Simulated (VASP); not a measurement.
# Ba (Im-3m) in VASP: a series of runs, part 2 of 2

VASP 6.6.1. Earlier steps stand in the parts before.

### 3 Density of states, LDA

POSCAR

```
Ba
1.0
   -2.5065000000      2.5065000000      2.5065000000
    2.5065000000     -2.5065000000      2.5065000000
    2.5065000000      2.5065000000     -2.5065000000
Ba
1
Direct
    0.0000000000      0.0000000000      0.0000000000
```

INCAR.step1

```
SYSTEM = Ba
PREC = Accurate
ENCUT = 520
EDIFF = 1E-6
ISMEAR = 0
SIGMA = 0.05
LREAL = .FALSE.
LASPH = .TRUE.
NELM = 100
ALGO = Normal
ISIF = 2
LWAVE = .FALSE.
LCHARG = .TRUE.
GGA = CA
NBANDS = 11
```

KPOINTS.step1

```
regular mesh
0
G
  5 5 5
  0 0 0
```

INCAR.step2

```
SYSTEM = Ba
PREC = Accurate
ENCUT = 520
EDIFF = 1E-6
ISMEAR = -5
SIGMA = 0.05
LREAL = .FALSE.
LASPH = .TRUE.
NELM = 100
ALGO = Normal
ISIF = 2
LWAVE = .FALSE.
LCHARG = .FALSE.
GGA = CA
LORBIT = 11
NBANDS = 11
NEDOS = 1001
ICHARG = 11
```

KPOINTS.step2

```
regular mesh
0
G
  8 8 8
  0 0 0
```

Potentials or basis: VASP PAW LDA potentials, release 64 (Ba_sv).

Run with:

```sh
> cat potpaw_LDA.64/Ba_sv/POTCAR > POTCAR
> cp INCAR.step1 INCAR
> cp KPOINTS.step1 KPOINTS
> mpirun -np 1 vasp_std > vasp.out
> cp INCAR.step2 INCAR
> cp KPOINTS.step2 KPOINTS
> mpirun -np 1 vasp_std > vasp.out
```

OUTCAR:

```text
SYSTEM = Ba
   PREC = Accurate
   ENCUT = 520
   EDIFF = 1E-6
   ISMEAR = -5
   LREAL = .FALSE.
   LASPH = .TRUE.
   NELM = 100
   ISIF = 2
   GGA = CA
   LORBIT = 11
   ICHARG = 11

 ion  position               nearest neighbor table
   1  0.000  0.000  0.000-

  LATTYP: Found a body centered cubic cell.
 ALAT       =     5.0130000000

  Lattice vectors:

 A1 = (  -2.5065000000,   2.5065000000,   2.5065000000)
 A2 = (   2.5065000000,  -2.5065000000,   2.5065000000)
 A3 = (   2.5065000000,   2.5065000000,  -2.5065000000)

Analysis of symmetry for initial positions (statically):
=====================================================================
 Subroutine PRICEL returns:
 Original cell was already a primitive cell.

 Routine SETGRP: Setting up the symmetry group for a
 body centered cubic supercell.

 Subroutine GETGRP returns: Found 48 space group operations
 (whereof 48 operations were pure point group operations)
 out of a pool of 48 trial point group operations.

The static configuration has the point symmetry O_h .

Analysis of symmetry for dynamics (positions and initial velocities):
=====================================================================
 Subroutine PRICEL returns:
 Original cell was already a primitive cell.

 Routine SETGRP: Setting up the symmetry group for a
 body centered cubic supercell.

 Subroutine GETGRP returns: Found 48 space group operations
 (whereof 48 operations were pure point group operations)
 out of a pool of 48 trial point group operations.

The dynamic configuration has the point symmetry O_h .

 Subroutine INISYM returns: Found 48 space group operations
 (whereof 48 operations are pure point group operations),
 and found     1 'primitive' translations

----------------------------------------------------------------------------------------

                                     Primitive cell

  volume of cell :      62.9888

  direct lattice vectors                    reciprocal lattice vectors
    -2.506500000  2.506500000  2.506500000     0.000000000  0.199481348  0.199481348
     2.506500000 -2.506500000  2.506500000     0.199481348  0.000000000  0.199481348
     2.506500000  2.506500000 -2.506500000     0.199481348  0.199481348  0.000000000

  length of vectors
     4.341385349  4.341385349  4.341385349     0.282109228  0.282109228  0.282109228

  position of ions in fractional coordinates (direct lattice)
     0.000000000  0.000000000  0.000000000

  ion indices of the primitive-cell ions
   primitive index   ion index
                 1           1

----------------------------------------------------------------------------------------

 KPOINTS: regular mesh

Automatic generation of k-mesh.
 Grid dimensions read from file:
 generate k-points for:    8    8    8

 Generating k-lattice:

  Cartesian coordinates                     Fractional coordinates (reciprocal lattice)
     0.000000000  0.024935169  0.024935169     0.125000000  0.000000000  0.000000000
     0.024935169  0.000000000  0.024935169     0.000000000  0.125000000  0.000000000
     0.024935169  0.024935169  0.000000000     0.000000000  0.000000000  0.125000000

  Length of vectors
     0.035263654  0.035263654  0.035263654

  Shift w.r.t. Gamma in fractional coordinates (k-lattice)
     0.000000000  0.000000000  0.000000000

 TETIRR: Found    513 inequivalent tetrahedra from     3072

 Subroutine IBZKPT returns following result:
 ===========================================

 Found     29 irreducible k-points:

 Following reciprocal coordinates:
            Coordinates               Weight
  0.000000  0.000000  0.000000      1.000000
  0.125000  0.000000  0.000000     12.000000
  0.250000  0.000000  0.000000     12.000000
  0.375000  0.000000  0.000000     12.000000
  0.500000  0.000000  0.000000      6.000000
  0.125000  0.125000  0.000000     24.000000
[... 16 lines left out ...]
 -0.250000  0.250000  0.250000      6.000000
 -0.375000  0.375000  0.250000     24.000000
 [... further k-points ...]
   k-points           NKPTS =     29   k-points in BZ     NKDIM =     29   number of bands    NBANDS=     11
   number of dos      NEDOS =   1001   number of ions     NIONS =      1
   total plane-waves  NPLWV =  32768
   dimension x,y,z NGX =    32 NGY =   32 NGZ =   32
   dimension x,y,z NGXF=    64 NGYF=   64 NGZF=   64
   ions per type =               1
   NGX,Y,Z   is equivalent  to a cutoff of  12.25, 12.25, 12.25 a.u.
   NGXF,Y,Z  is equivalent  to a cutoff of  24.51, 24.51, 24.51 a.u.
 SYSTEM =  Ba
   PREC   = accura    normal or accurate (medium, high low for compatibility)
   ISTART =      0    job   : 0-new  1-cont  2-samecut
   ICHARG =     11    charge: 1-file 2-atom 10-const
   ISPIN  =      1    spin polarized calculation?
   LNONCOLLINEAR =      F non collinear calculations
   LSORBIT =      F    spin-orbit coupling
   LASPH  =      T    aspherical Exc in radial PAW
   ENCUT  =  520.0 eV  38.22 Ry    6.18 a.u.   8.07  8.07  8.07*2*pi/ulx,y,z
   NELM   =    100;   NELMIN=  2; NELMDL=  0     # of ELM steps
   EDIFF  = 0.1E-05   stopping-criterion for ELM
   LREAL  =      F    real-space projection
   EDIFFG = 0.1E-04   stopping-criterion for IOM
   NSW    =      0    number of steps for IOM
   IBRION =     -1    ionic relax: 0-MD 1-quasi-New 2-CG
   NFREE  =      0    steps in history (QN), initial steepest desc. (CG)
   ISIF   =      2    stress and relaxation
   ISYM   =      2    0-nonsym 1-usesym 2-fastsym
   POTIM  = 0.5000    time-step for ionic-motion
   TEBEG  =    0.0;   TEEND  =   0.0 temperature during run
   PSTRESS=    0.0 pullay stress
   NELECT =      10.0000    total number of electrons
   NUPDOWN=      -1.0000    fix difference up-down
   EMIN   =  10.00;   EMAX   =-10.00  energy-range for DOS
   EFERMI =   0.00;   METHOD = LEGACY
   ISMEAR =    -5;   SIGMA  =   0.05  broadening in eV -4-tet -1-fermi 0-gaus
   EFERMI_NEDOS =   21; number of points for ismear=-14 and -15
   IALGO  =     38    algorithm
   IMIX   =      4    mixing-type and parameters
     AMIX     =   0.40;   BMIX     =  1.00
     AMIX_MAG =   1.60;   BMIX_MAG =  1.00
  volume/ion in A,a.u.               =      62.99       425.07
  Fermi-wavevector in a.u.,A,eV,Ry     =   0.886449  1.675146 10.691349  0.785792
  Thomas-Fermi vector in A             =   2.007617
   LORBIT       =     11    0 simple, 1 ext, 2 COOP (PROOUT), +10 PAW based schemes
   GGA     = CA    functional components
   LHFCALC =     F    Hartree Fock is set to
   AEXX    =    0.0000 exact exchange contribution
   IVDW    =     0    specifies the selected vdW correction
   LEPSILON=     F    determine dielectric tensor
   LRPA    =     F    only Hartree local field effects (RPA)
 non-spin polarized calculation
 Fermi weights with tetrahedron method with Bloechl corrections
  energy-cutoff  :      520.00
  volume of cell :       62.99
 maximum number of plane-waves:      1724

 number of electron       9.9999999 magnetization

 Free energy of the ion-electron system (eV)
  ---------------------------------------------------
  ext. energy  EPLUGINS =         0.00000000
  ---------------------------------------------------
  free energy    TOTEN  =        -2.21447701 eV

  energy without entropy =       -2.21447701  energy(sigma->0) =       -2.21447701

 E-fermi :   1.3851     XC(G=0):  -7.6154

 val. band max:        1.3367083089   @ k =  -0.3750   0.5000   0.2500
 cond. band min:       1.3608427751   @ k =  -0.3750   0.5000   0.2500
 fundamental gap:      0.0241344661
 Fermi energy:         1.3851223952

 k-point     1 :       0.0000    0.0000    0.0000
  band No.  band energies     occupation
      1     -27.3904      2.00000
      2     -12.3515      2.00000
      3     -12.3515      2.00000
      4     -12.3515      2.00000
      5      -1.3237      2.00000
      6       3.1834      0.00000
      7       3.1834      0.00000
      8       3.1834      0.00000
      9       4.6347      0.00000
     10       4.6347      0.00000
     11       8.4127      0.00000
[... 309 lines left out ...]
 k-point    24 :      -0.3750    0.3750    0.2500
  band No.  band energies     occupation
      1     -27.3354      2.00000
      2     -12.7020      2.00000
      3     -12.5692      2.00000
      4     -12.5261      2.00000
      5       1.0992      2.00294
      6       1.6705     -0.03593
      7       3.2632      0.00000
      8       3.4930      0.00000
      9       4.9283      0.00000
     10       5.3286      0.00000
     11       8.5444      0.00000

 [... further k-points ...]
[... 5 lines left out ...]
  --------------------------------------------------------------------------------------
  -------------------------------------------------------------------------------------
  Total       -0.4661426     -0.4661426     -0.4661426      0.0000000      0.0000000      0.0000000
  in kB      -11.8567653    -11.8567653    -11.8567653      0.0000000      0.0000000      0.0000000
  external PRESSURE =     -11.8567653 kB  Pullay stress =       0.0000000 kB

 VOLUME and BASIS-vectors are now :
 -----------------------------------------------------------------------------
  energy-cutoff  :      520.00
  volume of cell :       62.99
      direct lattice vectors                 reciprocal lattice vectors
    -2.506500000  2.506500000  2.506500000     0.000000000  0.199481348  0.199481348
     2.506500000 -2.506500000  2.506500000     0.199481348  0.000000000  0.199481348
     2.506500000  2.506500000 -2.506500000     0.199481348  0.199481348  0.000000000

 POSITION                                       TOTAL-FORCE (eV/Angst)
 -----------------------------------------------------------------------------------
      0.00000      0.00000      0.00000        -0.000000      0.000000     -0.000000
 -----------------------------------------------------------------------------------
    total drift:                                0.000000      0.000000     -0.000000

  FREE ENERGIE OF THE ION-ELECTRON SYSTEM (eV)
  ---------------------------------------------------
  free  energy   TOTEN  =        -2.2144770111 eV

  energy  without entropy=       -2.2144770111  energy(sigma->0) =       -2.21447701

 total charge

# of ion       s       p       d       tot
------------------------------------------
    1        2.073   5.536   0.278   7.887
```

It took 18 s on 1 thread of Intel Xeon 8259CL, shared host; peak memory 0.15 GiB.

What came out:

| Item | Value |
| --- | --- |
| Valence electrons inside the program's atomic spheres | Ba 7.89 |

Levels at points of the mesh, in eV from the Fermi level:
| k point | band 3 | band 4 | band 5 | band 6 | band 7 | band 8 |
| --- | --- | --- | --- | --- | --- | --- |
| (0.00, 0.00, 0.00) | -13.74 | -13.74 | -2.71 | 1.80 | 1.80 | 1.80 |
| (0.50, 0.00, 0.00) | -13.89 | -13.74 | -0.87 | 0.68 | 1.37 | 3.18 |
| (0.50, 0.50, 0.50) | -14.06 | -14.06 | -0.49 | -0.49 | 4.41 | 4.41 |

Caveat: spin-orbit coupling is left out, which moves the levels of the heavy elements; tetrahedron occupations give inexact forces and stress in metals.

### 4 Elastic constants, revPBE (volume scaled by 0.96)

INCAR

```
  PREC = Accurate
  ENCUT = 600
  EDIFF = 1E-8
  ISMEAR = 0
  SIGMA = 0.1
  LREAL = False
  LASPH = True
  NELM = 100
  ALGO = Fast
  ISIF = 3
  LWAVE = False
  LCHARG = False
  GGA = RE
  IBRION = 6
  NFREE = 2
  POTIM = 0.015
  NSW = 1
```

KPOINTS

```
regular mesh
0
Gamma
  6 6 6
```

POSCAR

```
Ba
1.0
   -2.4726242250      2.4726242250      2.4726242250
    2.4726242250     -2.4726242250      2.4726242250
    2.4726242250      2.4726242250     -2.4726242250
Ba
1
Direct
    0.0000000000      0.0000000000      0.0000000000
```

Potentials or basis: VASP PAW PBE potentials, release 64 (Ba_sv).

Run with:

```sh
> cat potpaw_PBE.64/Ba_sv/POTCAR > POTCAR
> mpirun -np 1 vasp_std > vasp.out
```

Wall time 5.3 min (1 thread of AMD EPYC 7R13 (Zen 3), shared host); peak memory 0.24 GiB.

It converged, with:

```
Elastic constants C11, C12, C44 : 14, 10, 10 GPa
Voigt bulk modulus              : 11 GPa
```

Elastic tensor in Voigt notation (GPa, in the Cartesian axes of the cell as first typed):
```
14 10 10  0  0  0
10 14 10  0  0  0
10 10 14  0  0  0
 0  0  0 10  0  0
 0  0  0  0 10  0
 0  0  0  0  0 10
```

Clamped-ion elastic tensor (GPa):
```
14 10 10  0  0  0
10 14 10  0  0  0
10 10 14  0  0  0
 0  0  0 10  0  0
 0  0  0  0 10  0
 0  0  0  0  0 10
```

Note on the elastic constants: the cell is under a pressure of 1.1 GPa, the mean of the first three numbers on OUTCAR's first "in kB" line. That line isn't among those quoted here. By convention, VASP's IBRION = 6 tables give the curvature of the energy in logarithmic strain, while the moduli and stability follow from the slopes of stress against strain. In a stressed cell the two differ by the pressure in the nine constants of the upper-left block (C11, C12, …, C33). So 1.1 GPa was added to those nine, and the others, such as C44, are unchanged. That makes C11 14 GPa in place of 13, and the Voigt bulk modulus 11 GPa in place of 10.

Caveat: the cell is under stress, which shifts elastic constants; the PAW data sets were made with another functional, which shifts forces and pressure a little; spin-orbit coupling is left out, which moves the levels of the heavy elements.
